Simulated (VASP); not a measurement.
The system is CoO.

```
CELL_PARAMETERS angstrom
1.60222 0.92504 2.56647
-1.60222 0.92504 2.56647
0.00000 -1.85008 2.56647
ATOMIC_POSITIONS crystal
Co 0.99898 0.99898 0.99898
O 0.75102 0.75102 0.75102
```

Base run:

* Program: VASP 6.6.1
* Functional: r2SCAN
* Potentials or basis: VASP PAW PBE potentials, release 64 (Co_sv, O)
* Cutoff: 770 eV
* k mesh: 6 × 6 × 6
* Occupations: fermi-dirac, width 0.05 eV
* Spin: collinear spin, ferromagnetic start
* Starting moments: [2.0, 0.0] μB

Its results: band gap on the k mesh 0.11 eV (least direct gap 0.28 eV); pressure 3.8 GPa; net moment 2.99 μB per cell; site moments Co +2.53; O +0.27 μB; largest force 0.348 eV/Å.

Question: The run is repeated on the same cell with these changes: functional from r2SCAN to PBE-based screened hybrid with 25 % exact exchange; cutoff from 770 eV to 520 eV; k mesh from 6 × 6 × 6 to 5 × 5 × 5. What comes out?

Answer: Band gap on the k mesh 1.42 eV; pressure 7.8 GPa; net moment 3.00 μB per cell; site moments Co +2.60; O +0.20 μB; largest force 0.424 eV/Å.

Several settings changed at once.

Caveats: some runs use coarse meshes; the PAW data sets were made with another functional, which shifts forces and pressure a little; a cell with one magnetic atom can't hold antiferromagnetic order, which such compounds often take; the stress differs along the axes, from 2 to 8 GPa (at least some runs).

A k mesh can miss the band edges.

Cost: of two timed runs behind this (inputs of 2 atoms), the shorter took 3.4 min of wall time and the longer 51 min, on one MPI rank of AMD EPYC 7R13 (Zen 3). Among them: r2SCAN single point, 3.4 min. Launch command: `mpirun -np 1 vasp_std > vasp.out`. The hosts were shared with other jobs, which can slow a run.
